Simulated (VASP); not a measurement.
# AlGa (F-43m) in VASP: notebook, part 2 of 2

VASP 6.6.1.

## (3) Single point, r2SCAN, collinear spin

This run uses another cell than the first one, of 25.14 Å³/atom.

Input file POSCAR:

```
AlGa
1.0
    0.0000000000      2.9293679494      2.9293679494
    2.9293679494      0.0000000000      2.9293679494
    2.9293679494      2.9293679494      0.0000000000
Al Ga
1 1
Direct
    0.0000000000      0.0000000000      0.0000000000
    0.2500000000      0.2500000000      0.2500000000
```

Input file INCAR.step1:

```
  ALGO = Normal
  EDIFF = 1E-5
  ENCUT = 550
  GGA = PE
  GGA_COMPAT = F
  ISMEAR = -1
  ISPIN = 2
  LASPH = T
  LCHARG = F
  LREAL = F
  LWAVE = T
  MAGMOM = 0.2 0.2
  NBANDS = 19
  NELM = 200
  PREC = Accurate
  SIGMA = 0.1
```

Input file INCAR.step2:

```
  ALGO = Normal
  EDIFF = 1E-6
  ENCUT = 550
  GGA_COMPAT = F
  ISIF = 2
  ISMEAR = -1
  ISPIN = 2
  ISTART = 1
  LASPH = T
  LCHARG = T
  LELF = T
  LMIXTAU = T
  LORBIT = 11
  LREAL = F
  LVHAR = T
  LWAVE = F
  MAGMOM = 0.2 0.2
  METAGGA = R2SCAN
  NBANDS = 19
  NELM = 200
  PREC = Accurate
  SIGMA = 0.1
```

Input file KPOINTS:

```
k-points
0
Gamma
  6 6 6
```

Potentials or basis: VASP PAW PBE potentials, release 64 (Al, Ga_d).

The run is started by

```
> cat potpaw_PBE.64/Al/POTCAR potpaw_PBE.64/Ga_d/POTCAR > POTCAR
> cp INCAR.step1 INCAR
> mpirun -np 1 vasp_std > vasp.out
> cp INCAR.step2 INCAR
> mpirun -np 1 vasp_std > vasp.out
```

OUTCAR:

```text
EDIFF = 1E-6
   ENCUT = 550
   ISIF = 2
   ISMEAR = -1
   ISPIN = 2
   ISTART = 1
   LASPH = T
   LORBIT = 11
   LREAL = F
   METAGGA = R2SCAN
   NELM = 200
   PREC = Accurate

 ion  position               nearest neighbor table
   1  0.000  0.000  0.000-   2 2.54   2 2.54   2 2.54   2 2.54
   2  0.250  0.250  0.250-   1 2.54   1 2.54   1 2.54   1 2.54

  LATTYP: Found a face centered cubic cell.
 ALAT       =     5.8587358988

  Lattice vectors:

 A1 = (   0.0000000000,   2.9293679494,   2.9293679494)
 A2 = (   2.9293679494,   0.0000000000,   2.9293679494)
 A3 = (   2.9293679494,   2.9293679494,   0.0000000000)

Analysis of symmetry for initial positions (statically):
=====================================================================
 Subroutine PRICEL returns:
 Original cell was already a primitive cell.

 Routine SETGRP: Setting up the symmetry group for a
 face centered cubic supercell.

 Subroutine GETGRP returns: Found 24 space group operations
 (whereof 24 operations were pure point group operations)
 out of a pool of 48 trial point group operations.

The static configuration has the point symmetry T_d .

Analysis of symmetry for dynamics (positions and initial velocities):
=====================================================================
 Subroutine PRICEL returns:
 Original cell was already a primitive cell.

 Routine SETGRP: Setting up the symmetry group for a
 face centered cubic supercell.

 Subroutine GETGRP returns: Found 24 space group operations
 (whereof 24 operations were pure point group operations)
 out of a pool of 48 trial point group operations.

The dynamic configuration has the point symmetry T_d .

Analysis of structural, dynamic, and magnetic symmetry:
=====================================================================
 Subroutine PRICEL returns:
 Original cell was already a primitive cell.

 Routine SETGRP: Setting up the symmetry group for a
[... 141 lines left out ...]
  ---------------------------------------------------
  free energy    TOTEN  =       -17.14994326 eV

  energy without entropy =      -17.09850673  energy(sigma->0) =      -17.12422500

 E-fermi :   2.8823     XC(G=0):  -9.5204

 val. band max:        2.8529792192   @ k =  -0.1667   0.1667   0.0000
 cond. band min:       2.9611417957   @ k =   0.5000   0.3333   0.1667
 fundamental gap:      0.1081625765
 Fermi energy:         2.8823444081

 spin component 1

 k-point     1 :       0.0000    0.0000    0.0000
  band No.  band energies     occupation
      1     -12.0672      1.00000
      2     -12.0672      1.00000
      3     -12.0672      1.00000
      4     -12.0151      1.00000
      5     -12.0151      1.00000
      6      -6.3893      1.00000
[... 328 lines left out ...]
      5     -12.0077      1.00000
      6      -2.8884      1.00000
[... 11 lines left out ...]
     18      19.8645      0.00000
     19      21.0961      0.00000
 Fermi energy:         2.8823444081

 spin component 2

 k-point     1 :       0.0000    0.0000    0.0000
  band No.  band energies     occupation
      1     -12.0672      1.00000
      2     -12.0672      1.00000
      3     -12.0672      1.00000
      4     -12.0151      1.00000
      5     -12.0151      1.00000
      6      -6.3893      1.00000
[... 329 lines left out ...]
      6      -2.8884      1.00000
[... 11 lines left out ...]
     18      19.8645      0.00000
     19      21.0934      0.00000

------------------------ aborting loop because EDIFF is reached ----------------------------------------

  FORCE on cell =-STRESS in cart. coord.  units (eV):
  Direction    XX          YY          ZZ          XY          YZ          ZX
  --------------------------------------------------------------------------------------
  -------------------------------------------------------------------------------------
  Total       -0.0350176     -0.0350176     -0.0350176      0.0000000      0.0000000     -0.0000000
  in kB       -1.1159525     -1.1159525     -1.1159525      0.0000000      0.0000000     -0.0000000
  external PRESSURE =      -1.1159525 kB  Pullay stress =       0.0000000 kB

 VOLUME and BASIS-vectors are now :
 -----------------------------------------------------------------------------
  energy-cutoff  :      550.00
  volume of cell :       50.27
      direct lattice vectors                 reciprocal lattice vectors
     0.000000000  2.929367949  2.929367949    -0.170685284  0.170685284  0.170685284
     2.929367949  0.000000000  2.929367949     0.170685284 -0.170685284  0.170685284
     2.929367949  2.929367949  0.000000000     0.170685284  0.170685284 -0.170685284

 POSITION                                       TOTAL-FORCE (eV/Angst)
 -----------------------------------------------------------------------------------
      0.00000      0.00000      0.00000         0.000000      0.000000      0.000000
      1.46468      1.46468      1.46468        -0.000000     -0.000000     -0.000000
 -----------------------------------------------------------------------------------
    total drift:                                0.000001      0.000001      0.000001

  FREE ENERGIE OF THE ION-ELECTRON SYSTEM (eV)
  ---------------------------------------------------
  free  energy   TOTEN  =       -17.1499432635 eV

  energy  without entropy=      -17.0985067321  energy(sigma->0) =      -17.12422500

 total charge

# of ion       s       p       d       tot
------------------------------------------
    1        0.479   0.333   0.000   0.811
    2        0.977   0.750   9.926  11.653
--------------------------------------------------
tot          1.456   1.083   9.926  12.464

 magnetization (x)

# of ion       s       p       d       tot
------------------------------------------
    1        0.000   0.000   0.000   0.000
    2       -0.000   0.000  -0.000   0.000
--------------------------------------------------
tot          0.000   0.000  -0.000   0.000
```

OUTCAR.step1:

```text
EDIFF = 1E-5
   ENCUT = 550
   GGA = PE
   ISMEAR = -1
   ISPIN = 2
   LASPH = T
[... 933 lines left out ...]
 -----------------------------------------------------------------------------------
      0.00000      0.00000      0.00000        -0.000000     -0.000000      0.000000
      1.46468      1.46468      1.46468         0.000000      0.000000     -0.000000
 -----------------------------------------------------------------------------------
    total drift:                               -0.000000     -0.000000      0.000000

  FREE ENERGIE OF THE ION-ELECTRON SYSTEM (eV)
  ---------------------------------------------------
  free  energy   TOTEN  =        -5.6991265723 eV

  energy  without entropy=       -5.6443144294  energy(sigma->0) =       -5.67172050
```

OSZICAR.step1:

```text
N       E                     dE             d eps       ncg     rms          rms(c)
DAV:   1     0.879577366719E+02    0.87958E+02   -0.67175E+03  1260   0.108E+03
DAV:   2     0.338488598581E+01   -0.84573E+02   -0.76799E+02  1302   0.300E+02
DAV:   3    -0.550258341287E+01   -0.88875E+01   -0.87789E+01  1375   0.624E+01
DAV:   4    -0.568713105840E+01   -0.18455E+00   -0.18438E+00  1476   0.930E+00
DAV:   5    -0.569149079326E+01   -0.43597E-02   -0.43592E-02  1497   0.137E+00    0.206E+00
DAV:   6    -0.569496070617E+01   -0.34699E-02   -0.36935E-02  1638   0.251E+00    0.107E+00
DAV:   7    -0.569772730061E+01   -0.27666E-02   -0.83767E-03  1432   0.836E-01    0.635E-01
DAV:   8    -0.569897468733E+01   -0.12474E-02   -0.19387E-03  1474   0.363E-01    0.115E-01
DAV:   9    -0.569908091536E+01   -0.10623E-03   -0.38383E-04  1602   0.178E-01    0.685E-02
DAV:  10    -0.569911180500E+01   -0.30890E-04   -0.36867E-05  1396   0.371E-02    0.328E-02
DAV:  11    -0.569912500542E+01   -0.13200E-04   -0.18619E-05  1332   0.295E-02    0.597E-03
DAV:  12    -0.569912657230E+01   -0.15669E-05   -0.25297E-06   885   0.127E-02
   1 F= -.56991266E+01 E0= -.56717205E+01  d E =-.548121E-01  mag=    -0.0001
```

Run time: 2 min. Hardware: 1 thread of Intel Xeon 8481C, shared host; peak memory 0.22 GiB.

Results:

```
Free energy                                           : -17.1499 eV
Pressure                                              : -0.1 GPa
Band gap on the k mesh                                : zero (filled and empty bands overlap)
Net moment                                            : 0.00 μB per cell
Valence electrons inside the program's atomic spheres : Al 0.81; Ga 11.65
```

Caveat: the PAW data sets were made with another functional, which shifts forces and pressure a little.

## (4) Relaxation of cell and atoms, r2SCAN

Input file POSCAR:

```
AlGa
1.0
    0.0000000000      2.7352960000      2.7352960000
    2.7352960000      0.0000000000      2.7352960000
    2.7352960000      2.7352960000      0.0000000000
Al Ga
1 1
Direct
    0.0000000000      0.0000000000      0.0000000000
    0.2500000000      0.2500000000      0.2500000000
```

Input file INCAR.step1:

```
SYSTEM = AlGa
ALGO = Normal
EDIFF = 1E-5
EDIFFG = -0.005
ENCUT = 550
GGA = PE
GGA_COMPAT = .FALSE.
IBRION = 2
ISIF = 3
ISMEAR = -1
LASPH = .TRUE.
LCHARG = .FALSE.
LREAL = .FALSE.
LWAVE = .TRUE.
NELM = 120
NELMIN = 4
NSW = 100
PREC = Accurate
SIGMA = 0.1
```

Input file INCAR.step2:

```
SYSTEM = AlGa
ALGO = Normal
EDIFF = 1E-7
EDIFFG = -0.01
ENCUT = 550
GGA_COMPAT = .FALSE.
IBRION = 2
ISIF = 3
ISMEAR = -1
ISTART = 1
LASPH = .TRUE.
LCHARG = .FALSE.
LMIXTAU = .TRUE.
LREAL = .FALSE.
LWAVE = .FALSE.
METAGGA = R2SCAN
NELM = 120
NELMIN = 4
NSW = 60
PREC = Accurate
SIGMA = 0.1
```

Input file KPOINTS:

```
k-points
0
G
  6 6 6
  0 0 0
```

The run is started by

```
> cat potpaw_PBE.64/Al/POTCAR potpaw_PBE.64/Ga_d/POTCAR > POTCAR
> cp INCAR.step1 INCAR
> mpirun -np 1 vasp_std > vasp.out
> cp INCAR.step2 INCAR
> mpirun -np 1 vasp_std > vasp.out
```

It took 4.3 min on 1 thread of Intel Xeon 8481C, shared host; peak memory 0.18 GiB.

The run converged. Its results:

```
Free energy                           : -17.1495 eV
Relaxed volume                        : 25.10 Å³/atom
Relaxed cell                          : a = 4.141 Å, b = 4.141 Å, c = 4.141 Å, α = 60.00°, β = 60.00°, γ = 60.00°
Space group after relaxing (to 0.1 Å) : F-43m (No. 216)
Energy gained by relaxing             : 166.1 meV/atom
Ionic steps                           : 4
Pressure after relaxing               : -0.1 GPa
Band gap on the k mesh                : zero (bands 8 and 9 overlap by 3.87 eV)
```

Step by step:
| step | energy change (eV) | largest force (eV/Å) | pressure (GPa) | volume (Å³) |
| --- | --- | --- | --- | --- |
| 1 | 0.0000 | 0.0000 | 13.81 | 40.93 |
| 2 | -0.3199 | 0.0000 | -1.71 | 52.30 |
| 3 | -0.3321 | 0.0000 | 0.12 | 50.01 |
| 4 | -0.3321 | 0.0000 | -0.06 | 50.20 |

Final structure:
```xyz
2
Lattice="0.0000 2.9279 2.9279 2.9279 0.0000 2.9279 2.9279 2.9279 0.0000" Properties=species:S:1:pos:R:3 pbc="T T T"
Al    2.9279    2.9279    0.0000
Ga    1.4640    1.4640    1.4640
```

Levels at points of the mesh, in eV from the Fermi level:
| k point | band 4 | band 5 | band 6 | band 7 | band 8 | band 9 | band 10 | band 11 | band 12 |
| --- | --- | --- | --- | --- | --- | --- | --- | --- | --- |
| (0.00, 0.00, 0.00) | -14.90 | -14.90 | -9.28 | 2.57 | 2.57 | 2.57 | 4.84 | 4.84 | 4.84 |
| (0.50, 0.00, 0.00) | -14.89 | -14.89 | -7.06 | -4.43 | 1.27 | 1.27 | 3.85 | 5.47 | 5.47 |
| (0.50, 0.50, 0.00) | -14.91 | -14.89 | -5.86 | -4.57 | -0.51 | -0.51 | 2.52 | 3.12 | 11.96 |

Caveat: the volume moved by over 15 % at a fixed basis, so the end points are rough; the PAW data sets were made with another functional, which shifts forces and pressure a little.

## (5) The runs side by side

```csv
task,spin,cell,smearing,gap on the mesh (eV),pressure (GPa),relaxed volume (Å³/atom)
relaxation of cell and atoms,off,"relaxed from a = 3.868 Å, angles 60.0°, 2 atoms",methfessel-paxton 0.025 eV,none,-0.1,25.03
single point,collinear,"a = 4.143 Å, angles 60.0°, 2 atoms",fermi-dirac 0.1 eV,none,-0.1,-
relaxation of cell and atoms,off,"relaxed from a = 3.868 Å, angles 60.0°, 2 atoms",fermi-dirac 0.1 eV,none,-0.1,25.10
```

Alike in all rows: level r2SCAN; potentials or basis VASP PAW PBE potentials, release 64 (Al, Ga_d); k mesh 6 × 6 × 6; cutoff (eV) 550.

Caveats: the PAW data sets were made with another functional, which shifts forces and pressure a little; the volume moved by over 15 % at a fixed basis, so the end points are rough (at least some runs).

Total energies depend on the potentials used, so only differences within one code and one set of settings carry meaning.

The gap in the log of VASP goes by the Fermi energy; the results here count the filled bands.